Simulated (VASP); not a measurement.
# Tm3C2: relaxation of cell and atoms with PBE

The system is Tm3C2.

```
CELL_PARAMETERS angstrom
-3.44873 0.03420 0.01318
0.02618 -0.03021 -7.05280
0.06840 -6.92781 -0.03043
ATOMIC_POSITIONS crystal
Tm 0.07196 0.65697 0.76587
Tm 0.99923 0.65245 0.24668
Tm 0.44205 0.33346 0.50083
Tm 0.47487 0.34915 0.98379
Tm 0.46372 0.02217 0.77979
Tm 0.54841 0.98147 0.22116
C 0.51073 0.71230 0.52725
C 0.49535 0.71204 0.98188
C 0.98469 0.28152 0.72013
C 0.00897 0.29845 0.27262
```

* Program: VASP 6.6.1
* Task: relaxation of cell and atoms
* Functional: PBE
* Potentials or basis: VASP PAW PBE potentials, release 64 (Tm_3, C), 4f in core
* Cutoff: 600 eV
* k mesh: 6 × 4 × 4
* Occupations: gaussian, width 0.2 eV
* Spin: no spin polarisation
* Dipole correction: no
* Further INCAR settings: ALGO = Normal; EDIFF = 1e-07; IBRION = 2; EDIFFG = -0.025; NSW = 80; ISIF = 3

The relaxed volume is 18.56 Å³/atom. The relaxed cell is a = 3.529 Å, b = 7.853 Å, c = 7.060 Å, α = 102.95°, β = 90.03°, γ = 102.87°. The space group after relaxing (to 0.1 Å) is I4/mmm (No. 139), the energy gained by relaxing is 513.1 meV/atom and the ionic steps are 46. The pressure after relaxing is -0.2 GPa, the largest force after relaxing is 0.024 eV/Å and the band gap on the k mesh is zero (bands 35 and 36 overlap by 1.01 eV).

Forces in eV/Å, atoms in the order of the input:
```
Tm   0.008  0.001  0.008
Tm   0.006 -0.005  0.005
Tm  -0.008 -0.008  0.001
Tm  -0.004  0.001  0.009
Tm  -0.010  0.015 -0.002
Tm   0.022  0.003 -0.002
C   -0.023  0.007  0.000
C   -0.002 -0.007 -0.010
C    0.017 -0.005 -0.001
C   -0.007 -0.002 -0.009
```

Stress tensor (GPa, compression positive):
```
-0.21  0.01  0.00
 0.01 -0.13  0.02
 0.00  0.02 -0.13
```

The path:
| step | energy change (eV) | largest force (eV/Å) | pressure (GPa) | volume (Å³) |
| --- | --- | --- | --- | --- |
| 1 | 0.0000 | 4.5535 | 8.11 | 168.48 |
| 3 | -1.8412 | 0.9866 | -5.46 | 185.86 |
| 5 | -2.2992 | 0.7006 | 1.18 | 173.01 |
| 7 | -2.4385 | 0.4776 | -0.25 | 175.11 |
| 9 | -2.6417 | 0.8070 | 1.52 | 173.50 |
| 11 | -2.6533 | 0.8886 | 1.96 | 173.21 |
| 13 | -2.7657 | 1.0206 | 1.54 | 174.68 |
| 15 | -3.0066 | 1.8389 | 0.58 | 180.95 |
| 17 | -3.1916 | 1.3244 | -0.19 | 181.50 |
| 19 | -3.4315 | 0.8624 | -0.70 | 182.94 |
| 21 | -3.7594 | 0.7785 | 0.07 | 180.77 |
| 23 | -3.9284 | 0.5868 | -0.87 | 182.41 |
| 25 | -4.1323 | 0.8155 | 1.27 | 180.15 |
| 27 | -4.4296 | 1.0247 | -0.52 | 185.15 |
| 29 | -4.7929 | 0.6676 | 1.57 | 182.61 |
| 31 | -4.9182 | 0.6392 | 1.99 | 182.02 |
| 33 | -5.0261 | 0.4157 | -0.31 | 185.86 |
| 35 | -5.0867 | 0.2037 | 0.32 | 184.84 |
| 37 | -5.1006 | 0.1808 | 0.34 | 184.74 |
| 39 | -5.1160 | 0.1529 | -0.25 | 185.72 |
| 41 | -5.1260 | 0.1157 | 0.11 | 185.20 |
| 43 | -5.1299 | 0.0586 | 0.13 | 185.13 |
| 45 | -5.1313 | 0.0342 | -0.07 | 185.49 |
| 46 | -5.1314 | 0.0238 | -0.16 | 185.64 |

Final structure:
```
Tm C
1.0
    -3.50219    0.00998    0.43657
     0.79713    0.84765   -7.76653
     0.08897   -7.00862    0.84441
Tm C
6 4
Direct
  0.02941 0.65917 0.81467
  0.02923 0.65918 0.31470
  0.37063 0.34087 0.48511
  0.37084 0.34106 0.98525
  0.69515 0.00007 0.65076
  0.70689 0.99993 0.15044
  0.53838 0.68107 0.57003
  0.53888 0.68080 0.06983
  0.86133 0.31906 0.72959
  0.85926 0.31879 0.22962
```

Levels at points of the mesh, in eV from the Fermi level:
```
           k point  band 33  band 34  band 35  band 36  band 37  band 38  band 39  band 40
(0.00, 0.00, 0.00)     0.38     0.65     0.65     0.67     0.73     1.05     1.06     1.52
(0.50, 0.00, 0.00)    -0.60    -0.54     0.11     0.13     0.25     0.67     0.74     1.53
(0.00, 0.50, 0.00)     0.14     0.54     0.54     0.67     1.02     1.03     1.52     1.70
(0.50, 0.50, 0.00)    -0.60    -0.54     0.11     0.14     0.25     0.67     0.74     1.53
(0.00, 0.00, 0.50)    -0.43    -0.43    -0.21    -0.21     1.22     1.22     1.95     1.95
(0.50, 0.00, 0.50)    -0.46    -0.45    -0.07    -0.06     1.06     1.07     1.62     1.62
(0.00, 0.50, 0.50)    -0.47    -0.46    -0.18    -0.18     1.09     1.09     2.31     2.31
(0.50, 0.50, 0.50)    -0.46    -0.44    -0.07    -0.05     1.08     1.10     1.60     1.60
```

Wall time 61 min on 4 MPI ranks on Intel(R) Xeon(R) Platinum 8488C (Sapphire Rapids), on a shared host, peak memory 0.56 GiB a rank.

Caveat: spin-orbit coupling is left out, which moves the levels of the heavy elements; the 4f electrons are frozen in the core, so they carry no moment and show no levels. Spin polarisation is off, so any magnetic state and its effect on volume and gap are missing.
